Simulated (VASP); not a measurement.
A run of VASP 6.6.1 is set up as follows.

INCAR

```
ALGO = Normal
DIPOL = 0.5 0.5 0.395
EDIFF = 1E-6
ENCUT = 400
GGA = PE
GGA_COMPAT = False
IDIPOL = 3
ISIF = 2
ISMEAR = 0
IVDW = 12
LASPH = True
LCHARG = False
LDIPOL = True
LREAL = False
LWAVE = False
NBANDS = 31
NELM = 120
NELMDL = -8
PREC = Accurate
SIGMA = 0.05
```

File KPOINTS:

```
k-points
0
Gamma
  9 9 1
```

The input POSCAR:

```
PtS2
1.0
    3.5412332590      0.0000000000      0.0000000000
   -1.7706166295      3.0667979630      0.0000000000
    0.0000000000      0.0000000000     22.4677897728
Pt S
2 4
Direct
    0.0000000000      0.0000000000      0.2555635201
   -0.3333333333      0.8333333333      0.5348030425
    0.3333333333      0.6666666667      0.3108403166
    0.6666666667      0.3333333333      0.2002867236
    0.0000000000      1.5000000000      0.5900798390
    0.3333333333      1.1666666667      0.4795262460
```

Potentials or basis: VASP PAW PBE potentials, release 64 (Pt, S).

Run with:

```bash
$ cat potpaw_PBE.64/Pt/POTCAR potpaw_PBE.64/S/POTCAR > POTCAR
$ mpirun -np 1 vasp_std > vasp.out
```

(1) What does it give for the largest force?

(2) Predict the dispersion energy per atom.

Results:

(1) 0.055 eV/Å.

(2) -0.307 eV.

Timing: the PBE+D3(BJ) single point behind this (6 atoms in its input) took 2.6 min of wall time on one MPI rank of Intel Xeon Platinum 8488C (Sapphire Rapids). The host was shared with other jobs, which can slow a run.
